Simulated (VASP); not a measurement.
# Si (Fd-3m) in VASP: vibrations by perturbation theory with PBE

Aim: the vibrations by perturbation theory of Si with PBE.

All numbers are computed with VASP 6.6.1; they aren't measurements. Logs are shortened: lines on timing, memory, paths and dates and some standing lists are left out, and cuts for length are marked.

**1. The cell of the first run**

The structure is cubic, space group Fd-3m (No. 227). Conventional cell: a = 5.470 Å, b = 5.470 Å, c = 5.470 Å, α = 90.00°, β = 90.00°, γ = 90.00°. Within 3.1 Å of Si (site symmetry -43m) lie 4 Si at 2.37 Å.

**2. Vibrations by perturbation theory, PBE**

Contents of INCAR:

```
SYSTEM = Si
PREC = Accurate
ENCUT = 500
EDIFF = 1E-8
ISMEAR = 0
SIGMA = 0.01
LREAL = .False.
LASPH = .True.
NELM = 120
ALGO = Normal
ISIF = 2
LWAVE = .False.
LCHARG = .False.
GGA = PE
NBANDS = 11
IBRION = 8
NSW = 1
LEPSILON = .True.
GGA_COMPAT = .False.
```

Contents of KPOINTS:

```
regular mesh
0
Gamma
  8 8 8
  0 0 0
```

Contents of POSCAR:

```
Si
1.0
    0.0000000000      2.7350468776      2.7350468776
    2.7350468776      0.0000000000      2.7350468776
    2.7350468776      2.7350468776      0.0000000000
Si
2
Direct
    0.7500000000      0.7500000000      0.7500000000
    0.5000000000      0.5000000000      0.5000000000
```

Potentials or basis: VASP PAW PBE potentials, release 64 (Si).

Command:

```sh
> cat potpaw_PBE.64/Si/POTCAR > POTCAR
> mpirun -np 1 vasp_std > vasp.out
```

OUTCAR:

```text
SYSTEM = Si
   PREC = Accurate
   ENCUT = 500
   EDIFF = 1E-8
   ISMEAR = 0
   LREAL = .False.
   LASPH = .True.
   NELM = 120
   ISIF = 2
   GGA = PE
   IBRION = 8
   NSW = 1
   LEPSILON = .True.

 ion  position               nearest neighbor table
   1  0.750  0.750  0.750-   2 2.37   2 2.37   2 2.37   2 2.37
   2  0.500  0.500  0.500-   1 2.37   1 2.37   1 2.37   1 2.37

  LATTYP: Found a face centered cubic cell.
 ALAT       =     5.4700937552

  Lattice vectors:

 A1 = (   0.0000000000,   2.7350468776,   2.7350468776)
 A2 = (   2.7350468776,   0.0000000000,   2.7350468776)
 A3 = (   2.7350468776,   2.7350468776,   0.0000000000)

Analysis of symmetry for initial positions (statically):
=====================================================================
 Subroutine PRICEL returns:
 Original cell was already a primitive cell.

 Routine SETGRP: Setting up the symmetry group for a
 face centered cubic supercell.

 Subroutine GETGRP returns: Found 48 space group operations
 (whereof 24 operations were pure point group operations)
 out of a pool of 48 trial point group operations.

The static configuration has the point symmetry T_d .
 The point group associated with its full space group is O_h .

Analysis of symmetry for dynamics (positions and initial velocities):
=====================================================================
 Subroutine PRICEL returns:
 Original cell was already a primitive cell.

 Routine SETGRP: Setting up the symmetry group for a
 face centered cubic supercell.

 Subroutine GETGRP returns: Found 48 space group operations
 (whereof 24 operations were pure point group operations)
 out of a pool of 48 trial point group operations.

The dynamic configuration has the point symmetry T_d .
 The point group associated with its full space group is O_h .

 Subroutine INISYM returns: Found 48 space group operations
 (whereof 24 operations are pure point group operations),
 and found     1 'primitive' translations

----------------------------------------------------------------------------------------

                                     Primitive cell

  volume of cell :      40.9189

  direct lattice vectors                    reciprocal lattice vectors
     0.000000000  2.735046878  2.735046878    -0.182812223  0.182812223  0.182812223
     2.735046878  0.000000000  2.735046878     0.182812223 -0.182812223  0.182812223
     2.735046878  2.735046878  0.000000000     0.182812223  0.182812223 -0.182812223

  length of vectors
     3.867940388  3.867940388  3.867940388     0.316640059  0.316640059  0.316640059

  position of ions in fractional coordinates (direct lattice)
     0.750000000  0.750000000  0.750000000
     0.500000000  0.500000000  0.500000000

  ion indices of the primitive-cell ions
   primitive index   ion index
                 1           1
                 2           2

----------------------------------------------------------------------------------------

 KPOINTS: regular mesh

Automatic generation of k-mesh.
 Grid dimensions read from file:
 generate k-points for:    8    8    8

 Generating k-lattice:

  Cartesian coordinates                     Fractional coordinates (reciprocal lattice)
    -0.022851528  0.022851528  0.022851528     0.125000000  0.000000000  0.000000000
     0.022851528 -0.022851528  0.022851528     0.000000000  0.125000000  0.000000000
     0.022851528  0.022851528 -0.022851528     0.000000000  0.000000000  0.125000000

  Length of vectors
     0.039580007  0.039580007  0.039580007

  Shift w.r.t. Gamma in fractional coordinates (k-lattice)
     0.000000000  0.000000000  0.000000000

 Subroutine IBZKPT returns following result:
 ===========================================

[... 444 lines left out ...]
  energy-cutoff  :      500.00
  volume of cell :       40.92
      direct lattice vectors                 reciprocal lattice vectors
     0.000000000  2.735046878  2.735046878    -0.182812223  0.182812223  0.182812223
     2.735046878  0.000000000  2.735046878     0.182812223 -0.182812223  0.182812223
     2.735046878  2.735046878  0.000000000     0.182812223  0.182812223 -0.182812223

 POSITION                                       TOTAL-FORCE (eV/Angst)
 -----------------------------------------------------------------------------------
      4.10257      4.10257      4.10257         0.000000     -0.000000     -0.000000
      2.73505      2.73505      2.73505        -0.000000      0.000000      0.000000
 -----------------------------------------------------------------------------------
    total drift:                                0.000000      0.000000     -0.000000

  FREE ENERGIE OF THE ION-ELECTRON SYSTEM (eV)
  ---------------------------------------------------
  free  energy   TOTEN  =       -10.8460631170 eV

  energy  without entropy=      -10.8460631170  energy(sigma->0) =      -10.84606312

 HEAD OF MICROSCOPIC STATIC DIELECTRIC TENSOR (INDEPENDENT PARTICLE, excluding Hartree and local field effects)
 ------------------------------------------------------
          14.767169     0.000000    -0.000000
           0.000000    14.767169     0.000000
          -0.000000     0.000000    14.767169
 ------------------------------------------------------

 Free energy of the ion-electron system (eV)
  ---------------------------------------------------
  ---------------------------------------------------
  free energy    TOTEN  =        -1.59576276 eV

  energy without entropy =       -1.59576276

------------------------ aborting loop because EDIFF is reached ----------------------------------------

--------------------------------------- Ionic step        2  -------------------------------------------

------------------------ aborting loop because EDIFF is reached ----------------------------------------

--------------------------------------- Ionic step        3  -------------------------------------------

------------------------ aborting loop because EDIFF is reached ----------------------------------------

 PIEZOELECTRIC TENSOR FIELD DIRECTION 3  (e Angst)
 -----------------------------------------------------------------------------
     0.00250 -0.00000  0.00000           (  0.00001  0.00000  0.00000)
    -0.00000  0.00250  0.00000           (  0.00000  0.00001  0.00000)
     0.00000  0.00000 -0.00862           (  0.00000  0.00000 -0.00000)

 PIEZOELECTRIC TENSOR FIELD DIRECTION 3  (C/m^2)
 -----------------------------------------------------------------------------
     0.00098 -0.00000  0.00000
    -0.00000  0.00098  0.00000
     0.00000  0.00000 -0.00338

--------------------------------------- Ionic step        4  -------------------------------------------

 Free energy of the ion-electron system (eV)
  ---------------------------------------------------
  ---------------------------------------------------
  free energy    TOTEN  =        -0.01735147 eV

  energy without entropy =       -0.01735147

------------------------ aborting loop because EDIFF is reached ----------------------------------------

 INTERNAL STRAIN TENSOR  FOR ION    1  DIRECTION 1   (eV/Angst):
 -----------------------------------------------------------------------------
     0.00562  0.00000  0.00000
     0.00000 -0.00174 -8.67612
     0.00000 -8.67612 -0.00174

 MACROSCOPIC STATIC DIELECTRIC TENSOR (including local field effects in DFT)
 ------------------------------------------------------
          14.148003    -0.000000    -0.000000
          -0.000000    14.148003     0.000000
           0.000000     0.000000    14.148003
 ------------------------------------------------------

 PIEZOELECTRIC TENSOR (including local field effects)  for field in x, y, z        (e  Angst)
          XX          YY          ZZ          XY          YZ          ZX
  --------------------------------------------------------------------------------
  x    -0.00000     0.00000    -0.00000     0.00000     0.00000     0.00000
  y     0.00000     0.00000     0.00000     0.00000    -0.00000     0.00000
  z     0.00000     0.00000     0.00000     0.00000     0.00000    -0.00000

 PIEZOELECTRIC TENSOR (including local field effects)  for field in x, y, z        (C/m^2)
          XX          YY          ZZ          XY          YZ          ZX
  --------------------------------------------------------------------------------
  x    -0.00000     0.00000    -0.00000     0.00000     0.00000     0.00000
  y     0.00000     0.00000     0.00000     0.00000    -0.00000     0.00000
  z     0.00000     0.00000     0.00000     0.00000     0.00000    -0.00000

 BORN EFFECTIVE CHARGES (including local field effects) (in |e|, cummulative output)
 ---------------------------------------------------------------------------------
 ion    1
    1    -0.00000    -0.00000    -0.00000
    2     0.00000    -0.00000    -0.00000
    3     0.00000     0.00000    -0.00000
 ion    2
    1     0.00000     0.00000     0.00000
    2    -0.00000     0.00000     0.00000
    3    -0.00000     0.00000     0.00000

 INTERNAL STRAIN TENSOR FOR ION    2 for displacements in x,y,z  (eV/Angst):
          X           Y           Z          XY          YZ          ZX
  --------------------------------------------------------------------------------
  x    -0.00000    -0.00000    -0.00000     0.00000     8.67612     0.00000
  y    -0.00000    -0.00000    -0.00000     0.00000     0.00000     8.67612
  z    -0.00000    -0.00000    -0.00000     8.67612     0.00000     0.00000

 SECOND DERIVATIVES (NOT SYMMETRIZED)
 ------------------------------------
               1X          1Y          1Z          2X          2Y          2Z
  1X   -13.049205    0.000000    0.000000   13.049205    0.000000    0.000000
  1Y     0.000000  -13.049205    0.000000    0.000000   13.049205    0.000000
  1Z     0.000000    0.000000  -13.049205    0.000000    0.000000   13.049205
  2X    13.049205    0.000000    0.000000  -13.049205    0.000000    0.000000
  2Y     0.000000   13.049205    0.000000    0.000000  -13.049205    0.000000
  2Z     0.000000    0.000000   13.049205    0.000000    0.000000  -13.049205

 Eigenvectors and eigenvalues of the dynamical matrix
 ----------------------------------------------------

   1 f  =   15.070253 THz    94.689189 2PiTHz  502.689514 cm-1    62.325528 meV
             X         Y         Z           dx          dy          dz
      4.102570  4.102570  4.102570     0.707107    0.000000    0.000000
      2.735047  2.735047  2.735047    -0.707107    0.000000    0.000000
[... 16 lines left out ...]
   5 f  =    0.000000 THz     0.000000 2PiTHz    0.000000 cm-1     0.000000 meV
             X         Y         Z           dx          dy          dz
      4.102570  4.102570  4.102570     0.707107    0.000000    0.000000
      2.735047  2.735047  2.735047     0.707107    0.000000    0.000000

   6 f/i=    0.000000 THz     0.000001 2PiTHz    0.000006 cm-1     0.000001 meV
             X         Y         Z           dx          dy          dz
      4.102570  4.102570  4.102570     0.000000    0.264708    0.655690
      2.735047  2.735047  2.735047     0.000000    0.264708    0.655690

--------------------------------------------------------------------------------------------------------

 MACROSCOPIC STATIC DIELECTRIC TENSOR IONIC CONTRIBUTION
 ------------------------------------------------------
           0.000000     0.000000    -0.000000
           0.000000     0.000000     0.000000
          -0.000000     0.000000     0.000000
 ------------------------------------------------------

 ELASTIC MODULI CONTR FROM IONIC RELAXATION (kBar)
 Direction    XX          YY          ZZ          XY          YZ          ZX
 --------------------------------------------------------------------------------
 XX          -0.0000     -0.0000     -0.0000      0.0000      0.0000      0.0000
 YY          -0.0000     -0.0000     -0.0000      0.0000      0.0000      0.0000
 ZZ          -0.0000     -0.0000     -0.0000      0.0000      0.0000      0.0000
 XY           0.0000      0.0000      0.0000   -225.8673      0.0000      0.0000
 YZ           0.0000      0.0000      0.0000      0.0000   -225.8673      0.0000
 ZX           0.0000      0.0000      0.0000      0.0000      0.0000   -225.8673
 --------------------------------------------------------------------------------

 PIEZOELECTRIC TENSOR IONIC CONTR  for field in x, y, z        (C/m^2)
          XX          YY          ZZ          XY          YZ          ZX
  --------------------------------------------------------------------------------
  x    -0.00000    -0.00000    -0.00000     0.00000     0.00000     0.00000
  y    -0.00000    -0.00000    -0.00000     0.00000    -0.00000     0.00000
  z    -0.00000    -0.00000    -0.00000     0.00000    -0.00000     0.00000
```

Wall time 3 min (1 thread of Intel Xeon (Emerald Rapids), shared host); peak memory 0.23 GiB.

Results:

```yaml
Electronic_dielectric_tensor_diagonal: 14.15
Born_charges_mean_of_the_diagonal: Si +0.00 e
Highest_phonon_frequency_at_Γ: 503 cm⁻¹
```

Phonon frequencies in cm⁻¹ (negative: imaginary):
| q point | frequencies |
| --- | --- |
| (0.000, 0.000, 0.000) | 0 0 0 503 503 503 |

Electronic dielectric tensor:
```
14.15  0.00  0.00
 0.00 14.15  0.00
 0.00  0.00 14.15
```

Born effective charge tensors (e):
atom 1, Si
```
0.00 0.00 0.00
0.00 0.00 0.00
0.00 0.00 0.00
```
atom 2, Si
```
0.00 0.00 0.00
0.00 0.00 0.00
0.00 0.00 0.00
```
